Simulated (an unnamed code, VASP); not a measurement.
One calculation of KF, two programs

```
K F
1.0
     0.00000    2.65896    2.65896
     2.65896    0.00000    2.65896
     2.65896    2.65896    0.00000
K F
1 1
Cartesian
  0.0000 0.0000 0.0000
  2.6590 2.6590 2.6590
```

Alike in both runs: task single point; functional r2SCAN; k mesh 4 × 4 × 4; no spin polarisation.

```csv
,VASP,unnamed code
version,VASP 6.6.1,unnamed code
potentials or method,"VASP PAW PBE potentials, release 64 (K_sv, F)",plane waves
plane-wave cutoff (eV),520,500
occupations,"gaussian, width 0.01 eV",fixed
valence electrons in the cell,16,16
```

```csv
,VASP,unnamed code,unnamed code less VASP
gap on the k mesh at the Fermi level (eV),6.91,6.91,0.000
pressure (GPa),0.0,0.0,+0.04
```

VASP's potentials were made for PBE, not for r2SCAN.

The k mesh is coarse, so the values compare programs but aren't converged.

Time and hardware:

|  | VASP | unnamed code |
| --- | --- | --- |
| wall time | not given | 0.64 s |
| run on | 1 core | 4 threads |
| processor | Intel Xeon Platinum 8375C (Ice Lake) | not recorded |
| launch command | `mpirun -np 1 vasp_std > vasp.out` | `dft run input.yaml --threads 4 --pin off --max-ram 3686MiB --backend cpu --events-out ev --progress --plain --runs-dir out` |

Each run was timed once on a host shared with other jobs, which can slow it. A time includes anything else that the run computed. The unnamed code was a development build. These times show the scale of the cost.
